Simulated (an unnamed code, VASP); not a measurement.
One calculation of Hf, two programs

INCAR

```
SYSTEM = Hf
PREC     = Accurate       ! precision mode
ENCUT    = 520            ! plane-wave cutoff, eV
EDIFF    = 1E-7           ! SCF threshold, eV
ISMEAR   = -1             ! smearing method
SIGMA    = 0.05           ! smearing width, eV
LREAL    = .False.        ! projectors in reciprocal space
LASPH    = .True.         ! aspherical terms in the spheres
NELM     = 80             ! most SCF steps
ALGO     = Normal         ! electronic algorithm
ISIF     = 2              ! what is computed and relaxed
LWAVE    = .False.        ! write WAVECAR
LCHARG   = .True.         ! write CHGCAR
GGA      = PE             ! functional
LELF     = .True.         ! ELF
LVHAR    = .True.       
NBANDS   = 28             ! bands
```

File KPOINTS:

```
Automatic mesh
0
Gamma
  13 8 1
  0 0 0
```

POSCAR

```
Hf
1.0
    3.2031969921      0.0000000000      0.0000000000
    0.0000000000      5.0702495496      0.0000000000
    0.0000000000      0.0000000000     19.6987000000
Hf
4
Direct
    0.0000000000      0.7500000000      0.4134920278
    0.5000000000      0.2500000000      0.4575319423
    0.5000000000      0.7500000000      0.5424680862
    0.0000000000      0.2500000000      0.5865079437
```

Input for the unnamed code:

```yaml
crystal:
  lattice:
    - [3.2031969921, 0.0, 0.0]
    - [0.0, 5.0702495496, 0.0]
    - [0.0, 0.0, 19.6987]
  atoms:
    - { symbol: Hf, position: [0.0, 0.75, 0.4134920278] }
    - { symbol: Hf, position: [0.5, 0.25, 0.4575319423] }
    - { symbol: Hf, position: [0.5, 0.75, 0.5424680862] }
    - { symbol: Hf, position: [0.0, 0.25, 0.5865079437] }
kpoints:
  mp_grid: { grid: [13, 8, 1] }
scf:
  occupations: { method: fermi_dirac, width: 0.05 }
hamiltonian:
  xc: pbe
  pseudopotentials: { kind: paw }
output:
  forces: true
  stress: true
  eigenvalues: true
  core_levels:
    shells: { Hf: ["4f"] }
    counted_from: fermi_level
    add_spin: false
```

Alike in both runs: task single point; functional PBE; k mesh 13 × 8 × 1; occupations fermi-dirac, width 0.05 eV; no spin polarisation.

|  | VASP | unnamed code |
| --- | --- | --- |
| version | VASP 6.6.1 | unnamed code |
| potentials or method | VASP PAW PBE potentials, release 64 (Hf_pv) | PAW with the unnamed code's default frozen-core files, scalar-relativistic |
| plane-wave cutoff (eV) | 520 | 420 |
| valence electrons in the cell | 40 | 104 |

```tsv
	VASP	unnamed code	unnamed code less VASP
rms of the force components (eV/Å)	0.029	0.003	-0.0267
```

Atom by atom the forces differ by 0.028 eV/Å (rms over components). VASP's potentials hold 40 valence electrons a cell and the unnamed code's 104, so a difference there can come from the potentials and not from the codes.

Spin-orbit coupling is off throughout.

Cost of the runs:

- unnamed code: 153 s of wall time on 1 thread of an Intel Xeon Platinum 8488C (Sapphire Rapids), started by `dft run input.yaml --threads 1 --pin off --max-ram 3584MiB --backend cpu --events-out ev --progress --plain --runs-dir out`.

Each run was timed once on a host shared with other jobs, which can slow it. A run may also have computed things that aren't shown. The unnamed code was a development build. These times show the scale of the cost.
